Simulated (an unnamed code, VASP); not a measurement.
## Two plane-wave programs on In

INCAR

```
ALGO = Normal ; EDIFF = 1E-7
ENCUT = 520 ; ISIF = 2
ISMEAR = -1 ; LASPH = T
LCHARG = F ; LREAL = F
LWAVE = F ; NBANDS = 34
NELM = 100 ; PREC = Accurate
SIGMA = 0.1
```

Contents of KPOINTS:

```
k-points
0
Gamma
  12 12 4
```

Contents of POSCAR:

```
In
1.0
    3.3157544481      0.0000000000      0.0000000000
   -1.6578772240      2.8715275848      0.0000000000
    0.0000000000      0.0000000000     10.7586685906
In
4
Direct
    0.0000000000      0.0000000000      1.0000000000
    0.0000000000      0.0000000000      0.5000000000
    0.3333333333      0.6666666667      0.2500000000
    0.6666666667      0.3333333333      0.7500000000
```

Input for the unnamed code:

```yaml
crystal:
  lattice:
    - [3.3157544481, 0.0, 0.0]
    - [-1.657877224, 2.8715275848, 0.0]
    - [0.0, 0.0, 10.7586685906]
  atoms:
    - { symbol: In, position: [0.0, 0.0, 1.0] }
    - { symbol: In, position: [0.0, 0.0, 0.5] }
    - { symbol: In, position: [0.3333333333, 0.6666666667, 0.25] }
    - { symbol: In, position: [0.6666666667, 0.3333333333, 0.75] }
hamiltonian:
  xc: lda
  pseudopotentials:
    kind: paw
    paw:
      In: "pseudopotentials/In.paw"
basis:
  ecutwfc: 420
  fft_grid_basis: typed
kpoints:
  mp_grid: { grid: [12, 12, 4], shift: [0, 0, 0] }
magnetization:
  spin_polarized: false
scf:
  occupations: { method: fermi_dirac, width: 0.1 }
  lower_state_search: "off"
output:
  stress: true
```

Alike in both runs: task single point; functional LDA; k mesh 12 × 12 × 4; occupations fermi-dirac, width 0.1 eV; no spin polarisation.

|  | VASP | unnamed code |
| --- | --- | --- |
| version | VASP 6.6.1 | unnamed code |
| potentials or method | VASP PAW LDA potentials, release 64 (In_d), cutoff 520 eV | plane waves (420 eV) with PAW, scalar-relativistic |
| valence electrons in the cell | 52 | 52 |

```csv
,VASP,unnamed code,unnamed code less VASP
pressure (GPa),-1.7,-1.7,0.00
```

LDA's correlation is that of Perdew and Zunger in VASP and of Perdew and Wang (1992) in the unnamed code.
